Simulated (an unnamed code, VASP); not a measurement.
## Si: VASP beside the unnamed code

Contents of INCAR:

```
SYSTEM = Si
PREC = Accurate
ENCUT = 600
EDIFF = 1E-7
ISMEAR = 0
SIGMA = 0.1
LREAL = .FALSE.
LASPH = .TRUE.
NELM = 80
ALGO = Normal
ISIF = 3
LWAVE = .FALSE.
LCHARG = .FALSE.
GGA = PE
IBRION = 2
NSW = 90
EDIFFG = -0.04
```

The input KPOINTS:

```
Automatic mesh
0
G
  8 8 8
  0 0 0
```

The input POSCAR:

```
Si
1.0
   -1.5507345900      1.5507345900      5.2474376800
    1.5507345900     -1.5507345900      5.2474376800
    1.5507345900      1.5507345900     -5.2474376800
Si
4
Direct
    0.7920000000      0.7920000000      0.0000000000
    0.5420000000      0.0420000000      0.5000000000
    0.2080000000      0.2080000000      0.0000000000
    0.9580000000      0.4580000000      0.5000000000
```

Input for the unnamed code:

```yaml
crystal:
  lattice:
    - [-1.55073459, 1.55073459, 5.24743768]
    - [1.55073459, -1.55073459, 5.24743768]
    - [1.55073459, 1.55073459, -5.24743768]
  atoms:
    - { symbol: Si, position: [0.792, 0.792, 0.0] }
    - { symbol: Si, position: [0.542, 0.042, 0.5] }
    - { symbol: Si, position: [0.208, 0.208, 0.0] }
    - { symbol: Si, position: [0.958, 0.458, 0.5] }
basis:
  ecutwfc: 420
kpoints:
  mp_grid: { grid: [8, 8, 8] }
hamiltonian:
  xc: pbe
scf:
  occupations: { method: gaussian, width: 0.1 }
  lower_state_search: "off"
output:
  forces: true
  stress: true
  eigenvalues: true
relax:
  adjacent_minimum: "off"
  f_tol: 0.04
  max_steps: 70
  cell: { stress_tol: 0.4 }
```

Alike in both runs: task relaxation of cell and atoms; functional PBE; k mesh 8 × 8 × 8; occupations gaussian, width 0.1 eV; no spin polarisation.

```csv
,VASP,unnamed code
version,VASP 6.6.1,unnamed code
potentials or method,"VASP PAW PBE potentials, release 64 (Si), cutoff 600 eV","scalar-relativistic, plane waves, PAW"
valence electrons in the cell,16,16
```

VASP gave:

```
gap on the k mesh at the Fermi level, each at its own relaxed structure (eV) : none
relaxed volume (Å³/atom)                                                     : 15.57
relaxed cell length with the largest relative difference (Å)                 : 5.653
```

Estimate the unnamed code's values.

gap on the k mesh at the Fermi level, each at its own relaxed structure (eV): none; relaxed volume (Å³/atom): 15.53; relaxed cell length with the largest relative difference (Å): 5.665.

A gap of «none» marks a metal or a gap that the smearing closes.

Noted on VASP's run: the volume moved by over 15 %.

Run times:

|  | VASP | unnamed code |
| --- | --- | --- |
| wall time | not given | 28 s |
| run on | 1 core | 1 thread |
| processor | Intel Xeon 6975P-C (Granite Rapids) | Arm Neoverse V1 |
| launch command | `mpirun -np 1 vasp_std > vasp.out` | `dft run input.yaml --threads 1 --pin off --max-ram 2560MiB --backend cpu --events-out ev --progress --plain --runs-dir out` |

Each run was timed once on a shared host, so it is rough. The unnamed code's time covers its whole relaxation, of 12 steps. The unnamed code was a development build.
